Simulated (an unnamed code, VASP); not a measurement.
La2Pb: VASP beside the unnamed code

INCAR

```
ALGO     = Normal         # electronic algorithm
EDIFF    = 1E-7           # SCF threshold, eV
ENCUT    = 520            # plane-wave cutoff, eV
GGA      = PE             # functional
ISIF     = 2              # what is computed and relaxed
ISMEAR   = 0              # smearing method
LASPH    = True           # aspherical terms in the spheres
LCHARG   = False          # write CHGCAR
LREAL    = False          # projectors in reciprocal space
LWAVE    = False          # write WAVECAR
NBANDS   = 25             # bands
NELM     = 80             # most SCF steps
PREC     = Accurate       # precision mode
SIGMA    = 0.1            # smearing width, eV
```

File KPOINTS:

```
k-points
0
Gamma
  6 6 4
```

The input POSCAR:

```
La2Pb
1.0
    4.0493255000      0.0000000000      0.0000000000
   -2.0246627500      3.5068187500      0.0000000000
    0.0000000000      0.0000000000      6.8751901900
La Pb
2 1
Direct
    0.3333333300      0.6666666700      0.2577550100
    0.6666666700      0.3333333300      0.7422449900
    0.0000000000      0.0000000000      0.5000000000
```

Input for the unnamed code:

```yaml
crystal:
  lattice:
    - [4.0493255, 0.0, 0.0]
    - [-2.02466275, 3.50681875, 0.0]
    - [0.0, 0.0, 6.87519019]
  atoms:
    - { symbol: La, position: [0.33333333, 0.66666667, 0.25775501] }
    - { symbol: La, position: [0.66666667, 0.33333333, 0.74224499] }
    - { symbol: Pb, position: [0.0, 0.0, 0.5] }
basis:
  ecutwfc: 420
kpoints:
  mp_grid: { grid: [6, 6, 4] }
hamiltonian:
  xc: pbe
scf:
  occupations: { method: gaussian, width: 0.1 }
  lower_state_search: "off"
output:
  forces: true
  stress: true
  eigenvalues: true
```

Alike in both runs: task single point; functional PBE; k mesh 6 × 6 × 4; occupations gaussian, width 0.1 eV; no spin polarisation.

```csv
,VASP,unnamed code
version,VASP 6.6.1,unnamed code
potentials or method,"VASP PAW PBE potentials, release 64 (La, Pb_d)","scalar-relativistic, plane waves, PAW"
plane-wave cutoff (eV),520,420
valence electrons in the cell,36,36
```

```tsv
	VASP	unnamed code	unnamed code less VASP
gap on the k mesh at the Fermi level (eV)	none	none	-
pressure (GPa)	20.8	20.9	+0.07
traceless stress, the component that is largest in VASP (GPa)	0.13	0.16	+0.033
rms of the force components (eV/Å)	1.772	1.782	+0.0094
```

Atom by atom the forces differ by 0.009 eV/Å (rms over components). A gap of «none» marks a metal or a gap that the smearing closes.

Spin-orbit coupling is off throughout.

How long it took:

- unnamed code: 6.8 s of wall time on 1 thread of an Arm Neoverse N1, started by `dft run input.yaml --threads 1 --pin off --max-ram 2560MiB --backend cpu --events-out ev --progress --plain --runs-dir out`.

Each time is that of a single run on a host shared with other jobs, which can slow it. A time includes anything else that the run computed. The unnamed code was a development build.
